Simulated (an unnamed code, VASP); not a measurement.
One calculation of CdPd, two programs

```xyz
2
Lattice="2.9689 0.0000 0.0000 0.0000 2.9689 0.0000 0.0000 0.0000 3.6136" Properties=species:S:1:pos:R:3 pbc="T T T"
Cd    0.0000    0.0000    0.0000
Pd    1.4844    1.4844    1.8068
```

Alike in both runs: functional LDA; k mesh 14 × 14 × 12; occupations fermi-dirac, width 0.15 eV; no spin polarisation.

The unnamed code relaxed the structure, and its values are those at the end. VASP's run is a single point on that final structure, the one shown.

|  | VASP | unnamed code |
| --- | --- | --- |
| version | VASP 6.6.1 | unnamed code |
| potentials or method | VASP PAW LDA potentials, release 64 (Cd_sv_GW, Pd_sv_GW) | scalar-relativistic, plane waves, PAW |
| plane-wave cutoff (eV) | 630 | 420 |
| valence electrons in the cell | 38 | 38 |

|  | VASP | unnamed code | unnamed code less VASP |
| --- | --- | --- | --- |
| gap on the k mesh at the Fermi level (eV) | none | none | - |
| pressure (GPa) | 0.2 | 0.0 | -0.20 |

LDA's correlation is that of Perdew and Zunger in VASP and of Perdew and Wang (1992) in the unnamed code. A gap of «none» marks a metal or a gap that the smearing closes.

Cost of the runs:

|  | unnamed code | VASP |
| --- | --- | --- |
| wall time | 49 s | not given |
| run on | 1 thread | 1 core |
| processor | Arm Neoverse V1 | Intel Xeon Platinum 8375C (Ice Lake) |
| launch command | `dft run input.yaml --threads 1 --pin off --max-ram 3072MiB --backend cpu --events-out ev --progress --plain --runs-dir out` | `mpirun -np 1 vasp_std > vasp.out` |

Each run was timed once on a host shared with other jobs, which can slow it. The unnamed code's time covers its whole relaxation, of 6 steps. The unnamed code was a development build. These times show the scale of the cost.
